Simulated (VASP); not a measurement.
# Sn3TeO2 (P6/mmm) in VASP: single point with PBE

Aim: the single point of Sn3TeO2 with PBE.

Program: VASP 6.6.1. These are calculated values, not measurements. Logs are shortened: lines on timing, memory, paths and dates and some standing lists are left out, and cuts for length are marked.

## (1) The cell of the first run

It takes space group P6/mmm (No. 191, hexagonal). Conventional cell: a = 7.467 Å, b = 7.467 Å, c = 3.075 Å, α = 90.00°, β = 90.00°, γ = 120.00°. Within 2.9 Å of Sn (site symmetry mmm) lie 2 O at 2.16 Å. Within 4.1 Å of Te (site symmetry 6/mmm) lie 2 Te at 3.07 Å and 12 Sn at 4.04 Å. O (site symmetry -6m2) has 3 Sn at 2.16 Å within 2.9 Å.

## (2) Single point, PBE

POSCAR reads:

```
Sn3TeO2
1.0
    7.4665762828      0.0000000000      0.0000000000
   -3.7332881414      6.4662447402      0.0000000000
    0.0000000000      0.0000000000      3.0749792870
Sn Te O
3 1 2
Direct
    0.5000000000      0.0000000000      0.0000000000
    0.0000000000      0.5000000000      0.0000000000
    0.5000000000      0.5000000000      0.0000000000
    0.0000000000      0.0000000000      0.5000000000
    0.3333333333      0.6666666667      0.0000000000
    0.6666666667      0.3333333333      0.0000000000
```

INCAR.step1 reads:

```
SYSTEM = Sn3TeO2
  PREC = Accurate
  ENCUT = 520
  EDIFF = 1E-6
  ISMEAR = 0
  SIGMA = 0.1
  LREAL = .False.
  LASPH = .True.
  NELM = 80
  ALGO = Normal
  ISIF = 2
  LWAVE = .False.
  LCHARG = .True.
  GGA = PE
  NBANDS = 39
```

KPOINTS.step1 reads:

```
Automatic mesh
0
Gamma
  6 6 12
  0 0 0
```

INCAR.step2 reads:

```
SYSTEM = Sn3TeO2
  PREC = Accurate
  ENCUT = 520
  EDIFF = 1E-6
  ISMEAR = -5
  SIGMA = 0.1
  LREAL = .False.
  LASPH = .True.
  NELM = 80
  ALGO = Normal
  ISIF = 2
  LWAVE = .False.
  LCHARG = .False.
  GGA = PE
  LORBIT = 10
  NEDOS = 2001
  ICHARG = 11
```

KPOINTS.step2 reads:

```
Automatic mesh
0
Gamma
  9 9 18
  0 0 0
```

Potentials or basis: VASP PAW PBE potentials, release 64 (Sn_d, Te, O).

Started as:

```
$ cat potpaw_PBE.64/Sn_d/POTCAR potpaw_PBE.64/Te/POTCAR potpaw_PBE.64/O/POTCAR > POTCAR
$ cp INCAR.step1 INCAR
$ cp KPOINTS.step1 KPOINTS
$ mpirun -np 1 vasp_std > vasp.out
$ cp INCAR.step2 INCAR
$ cp KPOINTS.step2 KPOINTS
$ mpirun -np 1 vasp_std > vasp.out
```

OUTCAR:

```text
SYSTEM = Sn3TeO2
   PREC = Accurate
   ENCUT = 520
   EDIFF = 1E-6
   ISMEAR = -5
   LREAL = .False.
   LASPH = .True.
   NELM = 80
   ISIF = 2
   GGA = PE
   LORBIT = 10
   ICHARG = 11

 ion  position               nearest neighbor table
   1  0.500  0.000  0.000-   5 2.16   6 2.16   2 3.73   3 3.73   3 3.73   2 3.73
   2  0.000  0.500  0.000-   5 2.16   6 2.16   3 3.73   3 3.73   1 3.73   1 3.73
   3  0.500  0.500  0.000-   5 2.16   6 2.16   2 3.73   2 3.73   1 3.73   1 3.73
   4  0.000  0.000  0.500-
   5  0.333  0.667  0.000-   2 2.16   1 2.16   3 2.16
   6  0.667  0.333  0.000-   2 2.16   1 2.16   3 2.16

  LATTYP: Found a hexagonal cell.
 ALAT       =     7.4665762828
 C/A-ratio  =     0.4118325683

  Lattice vectors:

 A1 = (   7.4665762828,   0.0000000000,   0.0000000000)
 A2 = (  -3.7332881414,   6.4662447402,   0.0000000000)
 A3 = (   0.0000000000,   0.0000000000,   3.0749792870)

Analysis of symmetry for initial positions (statically):
=====================================================================
 Subroutine PRICEL returns:
 Original cell was already a primitive cell.

 Routine SETGRP: Setting up the symmetry group for a
 hexagonal supercell.

 Subroutine GETGRP returns: Found 24 space group operations
 (whereof 24 operations were pure point group operations)
 out of a pool of 24 trial point group operations.

The static configuration has the point symmetry D_6h.

Analysis of symmetry for dynamics (positions and initial velocities):
=====================================================================
 Subroutine PRICEL returns:
 Original cell was already a primitive cell.

 Routine SETGRP: Setting up the symmetry group for a
 hexagonal supercell.

 Subroutine GETGRP returns: Found 24 space group operations
 (whereof 24 operations were pure point group operations)
 out of a pool of 24 trial point group operations.

The dynamic configuration has the point symmetry D_6h.

 Subroutine INISYM returns: Found 24 space group operations
 (whereof 24 operations are pure point group operations),
 and found     1 'primitive' translations

----------------------------------------------------------------------------------------

                                     Primitive cell

  volume of cell :     148.4622

  direct lattice vectors                    reciprocal lattice vectors
     7.466576283  0.000000000  0.000000000     0.133930193  0.077324633  0.000000000
    -3.733288141  6.466244740  0.000000000     0.000000000  0.154649266  0.000000000
     0.000000000  0.000000000  3.074979287     0.000000000  0.000000000  0.325205443

  length of vectors
     7.466576283  7.466576283  3.074979287     0.154649266  0.154649266  0.325205443

  position of ions in fractional coordinates (direct lattice)
     0.500000000  0.000000000  0.000000000
     0.000000000  0.500000000  0.000000000
     0.500000000  0.500000000  0.000000000
     0.000000000  0.000000000  0.500000000
     0.333333333  0.666666667  0.000000000
     0.666666667  0.333333333  0.000000000

  ion indices of the primitive-cell ions
   primitive index   ion index
                 1           1
                 2           2
                 3           3
                 4           4
                 5           5
                 6           6

----------------------------------------------------------------------------------------

 KPOINTS: Automatic mesh

Automatic generation of k-mesh.
 Grid dimensions read from file:
 generate k-points for:    9    9   18

 Generating k-lattice:

  Cartesian coordinates                     Fractional coordinates (reciprocal lattice)
     0.014881133  0.008591626  0.000000000     0.111111111 -0.000000000  0.000000000
     0.000000000  0.017183252  0.000000000     0.000000000  0.111111111  0.000000000
     0.000000000  0.000000000  0.018066969     0.000000000  0.000000000  0.055555556

  Length of vectors
     0.017183252  0.017183252  0.018066969

  Shift w.r.t. Gamma in fractional coordinates (k-lattice)
     0.000000000  0.000000000  0.000000000

 TETIRR: Found   1476 inequivalent tetrahedra from     8748

 Subroutine IBZKPT returns following result:
 ===========================================

 Found    120 irreducible k-points:

 Following reciprocal coordinates:
            Coordinates               Weight
  0.000000  0.000000  0.000000      1.000000
  0.111111  0.000000  0.000000      6.000000
  0.222222  0.000000  0.000000      6.000000
  0.333333 -0.000000  0.000000      6.000000
  0.444444  0.000000  0.000000      6.000000
  0.111111  0.111111  0.000000      6.000000
[... 16 lines left out ...]
  0.333333  0.222222  0.055556     24.000000
  0.333333  0.333333  0.055556      4.000000
 [... further k-points ...]
   k-points           NKPTS =    120   k-points in BZ     NKDIM =    120   number of bands    NBANDS=     36
   number of dos      NEDOS =   2001   number of ions     NIONS =      6
   total plane-waves  NPLWV =  75264
   dimension x,y,z NGX =    56 NGY =   56 NGZ =   24
   dimension x,y,z NGXF=   112 NGYF=  112 NGZF=   48
   ions per type =               3   1   2
   NGX,Y,Z   is equivalent  to a cutoff of  12.47, 12.47, 12.98 a.u.
   NGXF,Y,Z  is equivalent  to a cutoff of  24.94, 24.94, 25.95 a.u.
 SYSTEM =  Sn3TeO2
   PREC   = accura    normal or accurate (medium, high low for compatibility)
   ISTART =      0    job   : 0-new  1-cont  2-samecut
   ICHARG =     11    charge: 1-file 2-atom 10-const
   ISPIN  =      1    spin polarized calculation?
   LNONCOLLINEAR =      F non collinear calculations
   LSORBIT =      F    spin-orbit coupling
   LASPH  =      T    aspherical Exc in radial PAW
   ENCUT  =  520.0 eV  38.22 Ry    6.18 a.u.  13.88 13.88  5.72*2*pi/ulx,y,z
   NELM   =     80;   NELMIN=  2; NELMDL=  0     # of ELM steps
   EDIFF  = 0.1E-05   stopping-criterion for ELM
   LREAL  =      F    real-space projection
   EDIFFG = 0.1E-04   stopping-criterion for IOM
   NSW    =      0    number of steps for IOM
   IBRION =     -1    ionic relax: 0-MD 1-quasi-New 2-CG
   NFREE  =      0    steps in history (QN), initial steepest desc. (CG)
   ISIF   =      2    stress and relaxation
   ISYM   =      2    0-nonsym 1-usesym 2-fastsym
   POTIM  = 0.5000    time-step for ionic-motion
   TEBEG  =    0.0;   TEEND  =   0.0 temperature during run
   PSTRESS=    0.0 pullay stress
   NELECT =      60.0000    total number of electrons
   NUPDOWN=      -1.0000    fix difference up-down
   EMIN   =  10.00;   EMAX   =-10.00  energy-range for DOS
   EFERMI =   0.00;   METHOD = LEGACY
   ISMEAR =    -5;   SIGMA  =   0.10  broadening in eV -4-tet -1-fermi 0-gaus
   EFERMI_NEDOS =   21; number of points for ismear=-14 and -15
   IALGO  =     38    algorithm
   IMIX   =      4    mixing-type and parameters
     AMIX     =   0.40;   BMIX     =  1.00
     AMIX_MAG =   1.60;   BMIX_MAG =  1.00
  volume/ion in A,a.u.               =      24.74       166.98
  Fermi-wavevector in a.u.,A,eV,Ry     =   1.210375  2.287277 19.932641  1.465008
  Thomas-Fermi vector in A             =   2.345924
   LORBIT       =     10    0 simple, 1 ext, 2 COOP (PROOUT), +10 PAW based schemes
   GGA     = PE    functional components
   LHFCALC =     F    Hartree Fock is set to
   AEXX    =    0.0000 exact exchange contribution
   IVDW    =     0    specifies the selected vdW correction
   LEPSILON=     F    determine dielectric tensor
   LRPA    =     F    only Hartree local field effects (RPA)
 non-spin polarized calculation
 Fermi weights with tetrahedron method with Bloechl corrections
  energy-cutoff  :      520.00
  volume of cell :      148.46
 maximum number of plane-waves:      4028
 NGX is ok and might be reduce to    56

 number of electron      59.9999997 magnetization

 Free energy of the ion-electron system (eV)
  ---------------------------------------------------
  ext. energy  EPLUGINS =         0.00000000
  ---------------------------------------------------
  free energy    TOTEN  =       -27.11843821 eV

  energy without entropy =      -27.11843821  energy(sigma->0) =      -27.11843821

 E-fermi :   5.6402     XC(G=0):  -9.4246

 val. band max:        5.6444347082   @ k =   0.3333  -0.0000   0.0556
 cond. band min:       5.6047926577   @ k =   0.2222   0.0000   0.5000
 fundamental gap:     -0.0396420505
 Fermi energy:         5.6402026872

 k-point     1 :       0.0000    0.0000    0.0000
  band No.  band energies     occupation
      1     -16.5601      2.00000
      2     -16.2219      2.00000
      3     -16.2135      2.00000
      4     -16.2133      2.00000
      5     -16.0880      2.00000
      6     -16.0880      2.00000
[... 28 lines left out ...]
     35      10.5870      0.00000
     36      10.5870      0.00000

 k-point     2 :       0.1111    0.0000    0.0000
  band No.  band energies     occupation
      1     -16.5484      2.00000
      2     -16.2217      2.00000
      3     -16.2136      2.00000
      4     -16.2133      2.00000
      5     -16.0946      2.00000
      6     -16.0858      2.00000
[... 28 lines left out ...]
     35      10.6700      0.00000
     36      10.9047      0.00000

 k-point     3 :       0.2222    0.0000    0.0000
  band No.  band energies     occupation
      1     -16.5149      2.00000
      2     -16.2210      2.00000
      3     -16.2142      2.00000
      4     -16.2132      2.00000
      5     -16.1228      2.00000
      6     -16.0796      2.00000
[... 28 lines left out ...]
     35      10.7966      0.00000
     36      11.5796      0.00000
[... 742 lines left out ...]
 k-point    23 :       0.3333    0.2222    0.0556
  band No.  band energies     occupation
      1     -16.3808      2.00000
      2     -16.2663      2.00000
      3     -16.2110      2.00000
      4     -16.2090      2.00000
      5     -16.2055      2.00000
      6     -16.0587      2.00000
[... 28 lines left out ...]
     35      10.2899      0.00000
     36      11.6639      0.00000

 k-point    24 :       0.3333    0.3333    0.0556
  band No.  band energies     occupation
      1     -16.3246      2.00000
      2     -16.3245      2.00000
      3     -16.2101      2.00000
      4     -16.2099      2.00000
      5     -16.2055      2.00000
      6     -16.0591      2.00000
[... 28 lines left out ...]
     35       9.7826      0.00000
     36      11.6388      0.00000

 [... further k-points ...]
[... 5 lines left out ...]
  --------------------------------------------------------------------------------------
  -------------------------------------------------------------------------------------
  Total       -0.9928239     -0.9928239     -0.5306218      0.0000000     -0.0000000      0.0000000
  in kB      -10.7143784    -10.7143784     -5.7263757      0.0000000     -0.0000000      0.0000000
  external PRESSURE =      -9.0517108 kB  Pullay stress =       0.0000000 kB

 VOLUME and BASIS-vectors are now :
 -----------------------------------------------------------------------------
  energy-cutoff  :      520.00
  volume of cell :      148.46
      direct lattice vectors                 reciprocal lattice vectors
     7.466576283  0.000000000  0.000000000     0.133930193  0.077324633  0.000000000
    -3.733288141  6.466244740  0.000000000     0.000000000  0.154649266  0.000000000
     0.000000000  0.000000000  3.074979287     0.000000000  0.000000000  0.325205443

 POSITION                                       TOTAL-FORCE (eV/Angst)
 -----------------------------------------------------------------------------------
      3.73329      0.00000      0.00000        -0.000000      0.000000      0.000000
     -1.86664      3.23312      0.00000        -0.000000      0.000000      0.000000
      1.86664      3.23312      0.00000        -0.000000      0.000000      0.000000
      0.00000      0.00000      1.53749        -0.000000      0.000000      0.000000
     -0.00000      4.31083      0.00000         0.000000      0.000000      0.000000
      3.73329      2.15541      0.00000         0.000000     -0.000000     -0.000000
 -----------------------------------------------------------------------------------
    total drift:                               -0.000000      0.000000      0.000000

  FREE ENERGIE OF THE ION-ELECTRON SYSTEM (eV)
  ---------------------------------------------------
  free  energy   TOTEN  =       -27.1184382146 eV

  energy  without entropy=      -27.1184382146  energy(sigma->0) =      -27.11843821

 total charge

# of ion       s       p       d       tot
------------------------------------------
    1        1.244   0.786  10.062  12.092
    2        1.244   0.786  10.062  12.092
    3        1.244   0.786  10.062  12.092
    4        1.426   1.846   0.024   3.296
    5        1.594   3.376   0.000   4.970
    6        1.594   3.376   0.000   4.970
--------------------------------------------------
tot          8.347  10.957  30.210  49.514
```

It took 4.1 min on 1 thread of Intel Xeon 6975P-C (Granite Rapids), shared host; peak memory 0.65 GiB.

Results:

* Valence electrons inside the program's atomic spheres: Sn 12.09; Te 3.30; O 4.97

Caveat: spin-orbit coupling is left out, which moves the levels of the heavy elements.
